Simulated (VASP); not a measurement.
B2Pd3: single point with PBE

B2Pd3:

```
CELL_PARAMETERS angstrom
3.94365 0.00000 0.00000
0.00000 3.94365 0.00000
0.00000 0.00000 3.94365
ATOMIC_POSITIONS crystal
B 0.00000 0.00000 0.00000
B 0.50000 0.50000 0.50000
Pd 0.00000 0.50000 0.50000
Pd 0.50000 0.00000 0.50000
Pd 0.50000 0.50000 0.00000
```

The cell was generated, and may not be a known phase.

```
Program             : VASP 6.6.1
Task                : single point
Functional          : PBE
Potentials or basis : VASP PAW PBE potentials, release 64 (B, Pd)
Cutoff              : 500 eV
k mesh              : 4 × 4 × 4
Occupations         : gaussian, width 0.1 eV
Spin                : no spin polarisation
```

The pressure is 20.9 GPa and the band gap on the k mesh is zero (bands 18 and 19 overlap by 2.35 eV).

Levels at points of the mesh, in eV from the Fermi level:
```tsv
k point	band 16	band 17	band 18	band 19	band 20	band 21
(0.00, 0.00, 0.00)	-1.32	-1.32	-1.32	-1.14	1.09	1.21
(0.50, 0.00, 0.00)	-2.18	-1.32	0.94	1.44	1.44	2.05
(0.50, 0.50, 0.00)	-2.16	-1.83	-0.43	-0.43	3.16	3.34
(0.50, 0.50, 0.50)	-2.25	-1.40	-1.40	-1.40	-0.71	2.88
```

Run time: 16 s on 1 thread of Intel Xeon 8481C (shared host), peak memory 0.17 GiB.

Caveat: the k points lie up to 0.40 Å⁻¹ apart, too coarse for converged energies and pressures of a metal.
